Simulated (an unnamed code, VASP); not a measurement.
## HfCS2O: VASP beside the unnamed code

File INCAR:

```
PREC = Accurate
ENCUT = 520
EDIFF = 1E-6
ISMEAR = 0
SIGMA = 0.05
LREAL = False
LASPH = True
NELM = 120
ALGO = Normal
ISIF = 2
LWAVE = False
LCHARG = False
LDIPOL = True
IDIPOL = 3
DIPOL = 0.5 0.5 0.354
GGA = PE
IVDW = 12
NBANDS = 24
GGA_COMPAT = False
NELMDL = -8
```

The input KPOINTS:

```
regular mesh
0
Gamma
  9 9 1
```

Contents of POSCAR:

```
HfCS2O
1.0
    3.5128933307      0.0000000000      0.0000000000
   -1.7564466654      3.0422548652      0.0000000000
    0.0000000000      0.0000000000     22.0900026297
Hf S O C
1 2 1 1
Direct
    0.0000000000      0.0000000000      0.2521503238
    0.3333333333      0.6666666667      0.3232232585
    0.3333333333      0.6666666667      0.1810773890
    0.6666666667      1.3333333333      0.4816659739
    0.6666666667      1.3333333333      0.5337257232
```

Input for the unnamed code:

```yaml
crystal:
  lattice:
    - [3.5128933307, 0.0, 0.0]
    - [-1.7564466654, 3.0422548652, 0.0]
    - [0.0, 0.0, 22.0900026297]
  atoms:
    - { symbol: Hf, position: [0.0, 0.0, 0.2521503238] }
    - { symbol: S, position: [0.3333333333, 0.6666666667, 0.3232232585] }
    - { symbol: S, position: [0.3333333333, 0.6666666667, 0.181077389] }
    - { symbol: O, position: [0.6666666667, 1.3333333333, 0.4816659739] }
    - { symbol: C, position: [0.6666666667, 1.3333333333, 0.5337257232] }
basis:
  ecutwfc: 420
kpoints:
  mp_grid: { grid: [9, 9, 1] }
hamiltonian:
  xc: pbe
  pseudopotentials: { kind: paw, paw: { folder: soft_1 } }
  dispersion: d3bj
scf:
  occupations: { method: gaussian, width: 0.05 }
output:
  forces: true
  eigenvalues: true
efield:
  axis: 3
  dipole_correction: true
  ramp_width: 0.04
```

Alike in both runs: task single point; functional PBE; dispersion D3(BJ); k mesh 9 × 9 × 1; occupations gaussian, width 0.05 eV; no spin polarisation.

|  | VASP | unnamed code |
| --- | --- | --- |
| version | VASP 6.6.1 | unnamed code |
| potentials or method | VASP PAW PBE potentials, release 64 (Hf_pv, S, O, C), cutoff 520 eV | scalar-relativistic, plane waves, PAW |
| valence electrons in the cell | 32 | 48 |

```tsv
	VASP	unnamed code	unnamed code less VASP
gap on the k mesh at the Fermi level (eV)	1.10	1.09	-0.010
least direct gap on the mesh (eV)	1.43	1.41	-0.013
rms of the force components (eV/Å)	0.262	0.558	+0.2952
```

Atom by atom the forces differ by 0.297 eV/Å (rms over components). One of these differences is far larger than is usual between the two programs; its cause wasn't traced. VASP's potentials hold 32 valence electrons a cell and the unnamed code's 48, so a difference there can come from the potentials and not from the codes.

Neither program's run includes spin-orbit coupling. Noted on VASP's run: the standard files for N, O and F lose accuracy on very short bonds.

Run times:

- unnamed code: 7.8 s of wall time on 1 thread of an Intel Xeon Platinum 8488C (Sapphire Rapids), started by `dft run input.yaml --threads 1 --pin off --max-ram 3072MiB --backend cpu --events-out ev --progress --plain --runs-dir out`.

Each time is that of a single run on a host shared with other jobs, which can slow it. A time includes anything else that the run computed. The unnamed code was a development build. These times show the scale of the cost.
